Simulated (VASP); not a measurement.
Set up this calculation in VASP 6.6.1, as the native input.

```
Task                   : single point
Functional             : PBE
Potentials or basis    : VASP PAW PBE potentials, release 64 (Mg, Cl)
Cutoff                 : 520 eV
k mesh                 : 3 × 3 × 4
Occupations            : gaussian, width 0.1 eV
Spin                   : no spin polarisation
Dipole correction      : no
Further INCAR settings : ALGO = Normal; EDIFF = 1e-06; NBANDS = 26
```

The structure of Mg2Cl lies in POSCAR:

```
Mg2Cl
1.0
    6.0893390582      0.0000000000      0.0000000000
   -3.0446695291      5.2735223167      0.0000000000
    0.0000000000      0.0000000000      6.9286214063
Mg Cl
6 3
Direct
    0.2390535032      0.3197293839      0.2878775903
    0.6802706161     -0.0806758807      0.6212109236
    1.0806758807      0.7609464968      0.9545442570
    0.3197293839      0.2390535032      0.7121224097
   -0.0806758807      0.6802706161      0.3787890764
    0.7609464968      1.0806758807      0.0454557430
    0.4795878208      0.0000000000      0.3333333333
    0.0000000000      0.4795878208      0.6666666667
    0.5204121792      0.5204121792      0.0000000000
```

These files were run (other wordings do the same):

INCAR

```
ALGO = Normal
EDIFF = 1E-6
ENCUT = 520
GGA = PE
ISIF = 2
ISMEAR = 0
LASPH = T
LCHARG = F
LREAL = F
LWAVE = F
NBANDS = 26
NELM = 100
PREC = Accurate
SIGMA = 0.1
```

KPOINTS

```
k-points
0
Gamma
  3 3 4
```

Potentials or basis: VASP PAW PBE potentials, release 64 (Mg, Cl).

Launch:

```console
$ cat potpaw_PBE.64/Mg/POTCAR potpaw_PBE.64/Cl/POTCAR > POTCAR
$ mpirun -np 1 vasp_std > vasp.out
```

It gave:

The pressure is -0.1 GPa, the largest force is 0.023 eV/Å and the band gap on the k mesh is zero (an odd number of electrons rules out a gap without spin polarisation).

Caveat: the k points lie up to 0.40 Å⁻¹ apart, too coarse for converged energies and pressures of a metal.

Wall time 79 s on 1 thread of Oxide Virtual Turin-like Processor, on a shared host, peak memory 0.32 GiB.
